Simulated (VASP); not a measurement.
# Be6S in VASP: single point with PBE

Aim: the single point of Be6S with PBE.

Program: VASP 6.6.1. These are calculated values, not measurements. Logs are shortened: lines on timing, memory, paths and dates and some standing lists are left out, and cuts for length are marked.

### 1 The cell of the first run

The typed cell holds 7 atoms: a = 5.674 Å, b = 4.376 Å, c = 4.822 Å, α = 76.01°, β = 48.45°, γ = 55.55°.

The cell was generated, and may not be a known phase.

### 2 Single point, PBE

INCAR

```
ALGO = Normal
EDIFF = 1E-6
ENCUT = 600
GGA = PE
GGA_COMPAT = False
ISIF = 2
ISMEAR = 0
LASPH = True
LCHARG = True
LELF = True
LREAL = False
LVHAR = True
LWAVE = False
NBANDS = 18
NELM = 120
PREC = Accurate
SIGMA = 0.2
```

KPOINTS

```
k-points
0
Gamma
  4 4 4
```

POSCAR

```
Be6S
1.0
    0.0000000000      4.2601702542      3.7480628681
    2.2590198762      0.0000000000      3.7480628681
    2.2590198762      4.2601702542      0.0000000000
Be S
6 1
Direct
    0.1424074295      0.8818658455      0.1181341545
    0.8818658455      0.1424074295      0.8575925705
    0.7711535852      0.7711535852      0.7288464148
    0.2711535852      0.2711535852      0.2288464148
    0.6604149370      0.3999508365      0.6000491635
    0.3999508365      0.6604149370      0.3395850630
    0.2711052111      0.2711052111      0.7288947889
```

Potentials or basis: VASP PAW PBE potentials, release 64 (Be, S).

On the command line:

```console
$ cat potpaw_PBE.64/Be/POTCAR potpaw_PBE.64/S/POTCAR > POTCAR
$ mpirun -np 1 vasp_std > vasp.out
```

OUTCAR:

```text
EDIFF = 1E-6
   ENCUT = 600
   GGA = PE
   ISIF = 2
   ISMEAR = 0
   LASPH = True
   LREAL = False
   NELM = 120
   PREC = Accurate

 ion  position               nearest neighbor table
   1  0.142  0.882  0.118-   6 2.05   2 2.22   7 2.24   5 2.26   5 2.26   4 2.36   3 2.36
   2  0.882  0.142  0.858-   5 2.05   1 2.22   7 2.24   6 2.26   6 2.26   3 2.36   4 2.36
   3  0.771  0.771  0.729-   4 2.26   4 2.26   2 2.36   1 2.36   5 2.36   6 2.36   7 2.41   7 2.41

   4  0.271  0.271  0.229-   3 2.26   3 2.26   1 2.36   2 2.36   6 2.36   5 2.36   7 2.41   7 2.41

   5  0.660  0.400  0.600-   2 2.05   6 2.22   7 2.24   1 2.26   1 2.26   4 2.36   3 2.36
   6  0.400  0.660  0.340-   1 2.05   5 2.22   7 2.24   2 2.26   2 2.26   4 2.36   3 2.36
   7  0.271  0.271  0.729-   1 2.24   2 2.24   5 2.24   6 2.24   4 2.41   3 2.41   3 2.41   4 2.41

  LATTYP: Found a face centered orthorhombic cell.
 ALAT       =     4.5180397524
 B/A-ratio  =     1.6591544446
 C/A-ratio  =     1.8858489467

  Lattice vectors:

 A1 = (   0.0000000000,   4.2601702542,   3.7480628681)
 A2 = (  -2.2590198762,   4.2601702542,   0.0000000000)
 A3 = (  -2.2590198762,   0.0000000000,   3.7480628681)

Analysis of symmetry for initial positions (statically):
=====================================================================
 Subroutine PRICEL returns:
 Original cell was already a primitive cell.

 Routine SETGRP: Setting up the symmetry group for a
 face centered orthorhombic supercell.

 Subroutine GETGRP returns: Found  4 space group operations
 (whereof  4 operations were pure point group operations)
 out of a pool of  8 trial point group operations.

The static configuration has the point symmetry C_2v.

Analysis of symmetry for dynamics (positions and initial velocities):
=====================================================================
 Subroutine PRICEL returns:
 Original cell was already a primitive cell.

 Routine SETGRP: Setting up the symmetry group for a
 face centered orthorhombic supercell.

 Subroutine GETGRP returns: Found  4 space group operations
 (whereof  4 operations were pure point group operations)
 out of a pool of  8 trial point group operations.

The dynamic configuration has the point symmetry C_2v.

 Subroutine INISYM returns: Found  4 space group operations
 (whereof  4 operations are pure point group operations),
 and found     1 'primitive' translations

----------------------------------------------------------------------------------------

                                     Primitive cell

  volume of cell :      72.1413

  direct lattice vectors                    reciprocal lattice vectors
     0.000000000  4.260170254  3.748062868    -0.221334927  0.117366201  0.133402245
     2.259019876  0.000000000  3.748062868     0.221334927 -0.117366201  0.133402245
     2.259019876  4.260170254  0.000000000     0.221334927  0.117366201 -0.133402245

  length of vectors
     5.674242316  4.376202242  4.822055723     0.283831172  0.283831172  0.283831172

  position of ions in fractional coordinates (direct lattice)
     0.142407429  0.881865846  0.118134154
     0.881865846  0.142407429  0.857592571
     0.771153585  0.771153585  0.728846415
     0.271153585  0.271153585  0.228846415
     0.660414937  0.399950836  0.600049164
     0.399950836  0.660414937  0.339585063
     0.271105211  0.271105211  0.728894789

  ion indices of the primitive-cell ions
   primitive index   ion index
                 1           1
                 2           2
                 3           3
                 4           4
                 5           5
                 6           6
                 7           7

----------------------------------------------------------------------------------------

 KPOINTS: k-points

Automatic generation of k-mesh.
 Grid dimensions read from file:
 generate k-points for:    4    4    4

 Generating k-lattice:

  Cartesian coordinates                     Fractional coordinates (reciprocal lattice)
    -0.055333732  0.029341550  0.033350561     0.250000000  0.000000000  0.000000000
     0.055333732 -0.029341550  0.033350561     0.000000000  0.250000000  0.000000000
     0.055333732  0.029341550 -0.033350561     0.000000000  0.000000000  0.250000000

  Length of vectors
     0.070957793  0.070957793  0.070957793

  Shift w.r.t. Gamma in fractional coordinates (k-lattice)
     0.000000000  0.000000000  0.000000000

 Subroutine IBZKPT returns following result:
 ===========================================

 Found     18 irreducible k-points:

 Following reciprocal coordinates:
            Coordinates               Weight
  0.000000  0.000000  0.000000      1.000000
  0.250000  0.000000  0.000000      8.000000
  0.500000  0.000000  0.000000      4.000000
  0.250000  0.250000  0.000000      2.000000
  0.500000  0.250000  0.000000      8.000000
 -0.250000  0.250000  0.000000      4.000000
[... 10 lines left out ...]
 -0.250000  0.250000  0.500000      2.000000
  0.000000  0.500000  0.500000      1.000000
   k-points           NKPTS =     18   k-points in BZ     NKDIM =     18   number of bands    NBANDS=     18
   number of dos      NEDOS =    301   number of ions     NIONS =      7
   total plane-waves  NPLWV =  69120
   dimension x,y,z NGX =    48 NGY =   36 NGZ =   40
   dimension x,y,z NGXF=    96 NGYF=   72 NGZF=   80
   ions per type =               6   1
   NGX,Y,Z   is equivalent  to a cutoff of  14.06, 13.68, 13.79 a.u.
   NGXF,Y,Z  is equivalent  to a cutoff of  28.13, 27.35, 27.58 a.u.
 SYSTEM =  unknown system
   PREC   = accura    normal or accurate (medium, high low for compatibility)
   ISTART =      0    job   : 0-new  1-cont  2-samecut
   ICHARG =      2    charge: 1-file 2-atom 10-const
   ISPIN  =      1    spin polarized calculation?
   LNONCOLLINEAR =      F non collinear calculations
   LSORBIT =      F    spin-orbit coupling
   LASPH  =      T    aspherical Exc in radial PAW
   ENCUT  =  600.0 eV  44.10 Ry    6.64 a.u.  11.33  8.74  9.63*2*pi/ulx,y,z
   NELM   =    120;   NELMIN=  2; NELMDL= -5     # of ELM steps
   EDIFF  = 0.1E-05   stopping-criterion for ELM
   LREAL  =      F    real-space projection
   EDIFFG = 0.1E-04   stopping-criterion for IOM
   NSW    =      0    number of steps for IOM
   IBRION =     -1    ionic relax: 0-MD 1-quasi-New 2-CG
   NFREE  =      0    steps in history (QN), initial steepest desc. (CG)
   ISIF   =      2    stress and relaxation
   ISYM   =      2    0-nonsym 1-usesym 2-fastsym
   POTIM  = 0.5000    time-step for ionic-motion
   TEBEG  =    0.0;   TEEND  =   0.0 temperature during run
   PSTRESS=    0.0 pullay stress
   NELECT =      18.0000    total number of electrons
   NUPDOWN=      -1.0000    fix difference up-down
   EMIN   =  10.00;   EMAX   =-10.00  energy-range for DOS
   EFERMI =   0.00;   METHOD = LEGACY
   ISMEAR =     0;   SIGMA  =   0.20  broadening in eV -4-tet -1-fermi 0-gaus
   EFERMI_NEDOS =   21; number of points for ismear=-14 and -15
   IALGO  =     38    algorithm
   IMIX   =      4    mixing-type and parameters
     AMIX     =   0.40;   BMIX     =  1.00
     AMIX_MAG =   1.60;   BMIX_MAG =  1.00
  volume/ion in A,a.u.               =      10.31        69.55
  Fermi-wavevector in a.u.,A,eV,Ry     =   1.030634  1.947615 14.452190  1.062206
  Thomas-Fermi vector in A             =   2.164742
   LORBIT       =      0    0 simple, 1 ext, 2 COOP (PROOUT), +10 PAW based schemes
   GGA     = PE    functional components
   LHFCALC =     F    Hartree Fock is set to
   AEXX    =    0.0000 exact exchange contribution
   IVDW    =     0    specifies the selected vdW correction
   LEPSILON=     F    determine dielectric tensor
   LRPA    =     F    only Hartree local field effects (RPA)
 non-spin polarized calculation
 Gauss-broadening in eV      SIGMA  =   0.20
  energy-cutoff  :      600.00
  volume of cell :       72.14
 maximum number of plane-waves:      2417
 NGX is ok and might be reduce to    48

 number of electron      18.0000000 magnetization

 Free energy of the ion-electron system (eV)
  ---------------------------------------------------
  ext. energy  EPLUGINS =         0.00000000
  ---------------------------------------------------
  free energy    TOTEN  =       -23.38601620 eV

  energy without entropy =      -23.35193382  energy(sigma->0) =      -23.36897501

 E-fermi :   6.3538     XC(G=0): -10.2002

 val. band max:        6.3017750970   @ k =  -0.2500   0.2500   0.5000
 cond. band min:       6.5212804002   @ k =   0.5000   0.5000   0.0000
 fundamental gap:      0.2195053032
 Fermi energy:         6.3537571117

 k-point     1 :       0.0000    0.0000    0.0000
  band No.  band energies     occupation
      1      -8.8971      2.00000
      2      -1.1254      2.00000
      3      -0.7127      2.00000
      4      -0.0946      2.00000
      5       2.1602      2.00000
      6       3.5787      2.00000
[... 10 lines left out ...]
     17      11.3748      0.00000
     18      14.8269      0.00000

 k-point     2 :       0.2500    0.0000    0.0000
  band No.  band energies     occupation
      1      -8.7152      2.00000
      2      -1.9719      2.00000
      3      -0.6983      2.00000
      4       0.2833      2.00000
      5       1.1208      2.00000
      6       2.4214      2.00000
[... 10 lines left out ...]
     17      13.1720      0.00000
     18      13.7921      0.00000

 k-point     3 :       0.5000    0.0000    0.0000
  band No.  band energies     occupation
      1      -8.5112      2.00000
      2      -2.3960      2.00000
      3      -1.0183      2.00000
      4      -0.1119      2.00000
      5       0.5908      2.00000
      6       2.7076      2.00000
[... 10 lines left out ...]
     17      13.2389      0.00000
     18      14.4174      0.00000

 k-point     4 :       0.2500    0.2500    0.0000
  band No.  band energies     occupation
      1      -8.7082      2.00000
      2      -2.1593      2.00000
      3      -0.6624      2.00000
      4       0.2546      2.00000
      5       1.3773      2.00000
      6       3.2528      2.00000
[... 10 lines left out ...]
     17      14.2780      0.00000
     18      14.5731      0.00000

 k-point     5 :       0.5000    0.2500    0.0000
  band No.  band energies     occupation
      1      -8.5038      2.00000
      2      -2.4781      2.00000
      3      -1.2534      2.00000
      4       0.2061      2.00000
      5       0.8084      2.00000
      6       2.0718      2.00000
[... 10 lines left out ...]
     17      13.4375      0.00000
     18      14.1584      0.00000

 k-point     6 :      -0.2500    0.2500    0.0000
  band No.  band energies     occupation
      1      -8.5129      2.00000
      2      -2.1238      2.00000
      3      -1.4646      2.00000
      4      -0.0727      2.00000
      5       0.9904      2.00000
      6       1.3139      2.00000
[... 181 lines left out ...]
 k-point    15 :       0.5000   -0.2500    0.2500
  band No.  band energies     occupation
      1      -8.4898      2.00000
      2      -2.2550      2.00000
      3      -1.7670      2.00000
      4      -0.6407      2.00000
      5       2.2313      2.00000
      6       2.4190      2.00000
[... 10 lines left out ...]
     17      13.8023      0.00000
     18      14.1035      0.00000

 k-point    16 :       0.5000    0.0000    0.5000
  band No.  band energies     occupation
      1      -8.7002      2.00000
      2      -3.4438      2.00000
      3       0.4084      2.00000
      4       1.9188      2.00000
      5       2.0613      2.00000
      6       2.2079      2.00000
[... 10 lines left out ...]
     17      12.2104      0.00000
     18      12.9535      0.00000

 k-point    17 :      -0.2500    0.2500    0.5000
  band No.  band energies     occupation
      1      -8.5437      2.00000
      2      -2.9814      2.00000
      3      -1.0380      2.00000
      4       0.5994      2.00000
      5       0.8751      2.00000
      6       2.6470      2.00000
[... 10 lines left out ...]
     17      12.6536      0.00000
     18      13.0160      0.00000

 k-point    18 :       0.0000    0.5000    0.5000
  band No.  band energies     occupation
      1      -8.3694      2.00000
      2      -1.9347      2.00000
      3      -1.8975      2.00000
      4      -1.0584      2.00000
      5       0.0706      2.00000
      6       2.4113      2.00000
[... 10 lines left out ...]
     17      13.0322      0.00000
     18      13.8157      0.00000

------------------------ aborting loop because EDIFF is reached ----------------------------------------

  FORCE on cell =-STRESS in cart. coord.  units (eV):
  Direction    XX          YY          ZZ          XY          YZ          ZX
  --------------------------------------------------------------------------------------
  -------------------------------------------------------------------------------------
  Total        0.0349851     -0.1285678      0.0292609      0.0000000      0.0000000      0.0000000
  in kB        0.7769789     -2.8553469      0.6498529      0.0000000      0.0000000      0.0000000
  external PRESSURE =      -0.4761717 kB  Pullay stress =       0.0000000 kB

 VOLUME and BASIS-vectors are now :
 -----------------------------------------------------------------------------
  energy-cutoff  :      600.00
  volume of cell :       72.14
      direct lattice vectors                 reciprocal lattice vectors
     0.000000000  4.260170254  3.748062868    -0.221334927  0.117366201  0.133402245
     2.259019876  0.000000000  3.748062868     0.221334927 -0.117366201  0.133402245
     2.259019876  4.260170254  0.000000000     0.221334927  0.117366201 -0.133402245

 POSITION                                       TOTAL-FORCE (eV/Angst)
 -----------------------------------------------------------------------------------
      2.25902      1.10995      3.83904         0.000000      0.032710     -0.006977
      2.25902      7.41039      3.83904         0.000000     -0.032710     -0.006977
      3.38853      6.39026      5.78066        -0.000000      0.000000     -0.000122
      1.12951      2.13009      2.03260         0.000000     -0.000000     -0.000122
      2.25902      5.36979      3.97432         0.000000      0.033526      0.006511
      2.25902      3.15055      3.97432         0.000000     -0.033526      0.006511
      2.25902      4.26017      2.03224         0.000000      0.000000      0.001177
 -----------------------------------------------------------------------------------
    total drift:                               -0.000000      0.000000     -0.000006

  FREE ENERGIE OF THE ION-ELECTRON SYSTEM (eV)
  ---------------------------------------------------
  free  energy   TOTEN  =       -23.3860162003 eV

  energy  without entropy=      -23.3519338178  energy(sigma->0) =      -23.36897501
```

Wall time 48 s (1 thread of Intel Xeon 8481C, shared host); peak memory 0.24 GiB.

Results:

| Property | Result |
| --- | --- |
| Free energy | -23.3860 eV |
| Pressure | 0.0 GPa |
| Largest force | 0.034 eV/Å |
| Band gap on the k mesh | zero (bands 9 and 10 overlap by 1.92 eV) |

Forces in eV/Å, atoms in the order of the input:
```
Be   0.000  0.033 -0.007
Be   0.000 -0.033 -0.007
Be   0.000  0.000  0.000
Be   0.000  0.000  0.000
Be   0.000  0.034  0.007
Be   0.000 -0.034  0.007
S    0.000  0.000  0.001
```

Caveat: the k points lie up to 0.45 Å⁻¹ apart, too coarse for converged energies and pressures of a metal.

The gap in the log of VASP goes by the Fermi energy; the results here count the filled bands.